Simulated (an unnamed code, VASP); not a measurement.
W in VASP and in the unnamed code

```
CELL_PARAMETERS angstrom
-1.56897 1.56897 1.56897
1.56897 -1.56897 1.56897
1.56897 1.56897 -1.56897
ATOMIC_POSITIONS crystal
W 0.00000 0.00000 0.00000
```

Alike in both runs: functional LDA; k mesh 8 × 8 × 8; occupations gaussian, width 0.1 eV; no spin polarisation.

The unnamed code relaxed the structure, and its values are those at the end. VASP's run is a single point on that final structure, the one shown.

```csv
,VASP,unnamed code
version,VASP 6.6.1,unnamed code
potentials or method,"VASP PAW LDA potentials, release 64 (W_sv), cutoff 520 eV","scalar-relativistic, plane waves, PAW"
valence electrons in the cell,14,14
```

```tsv
	VASP	unnamed code	unnamed code less VASP
gap on the k mesh at the Fermi level (eV)	none	none	-
pressure (GPa)	1.9	0.0	-1.93
```

LDA's correlation is that of Perdew and Zunger in VASP and of Perdew and Wang (1992) in the unnamed code. A gap of «none» marks a metal or a gap that the smearing closes.

Neither program's run includes spin-orbit coupling.

Cost of the runs:

|  | VASP | unnamed code |
| --- | --- | --- |
| wall time | not given | 0.67 s |
| run on | 1 core | 4 threads |
| processor | Intel Xeon 6975P-C (Granite Rapids) | Intel Xeon 6975P-C (Granite Rapids) |
| launch command | `mpirun -np 1 vasp_std > vasp.out` | `dft run input.yaml --threads 4 --pin off --max-ram 10240MiB --backend cpu --events-out ev --progress --plain --runs-dir out` |

Each run was timed once on a host shared with other jobs, which can slow it. The unnamed code's time covers its whole relaxation, of 5 steps. The unnamed code was a development build. These times show the scale of the cost.
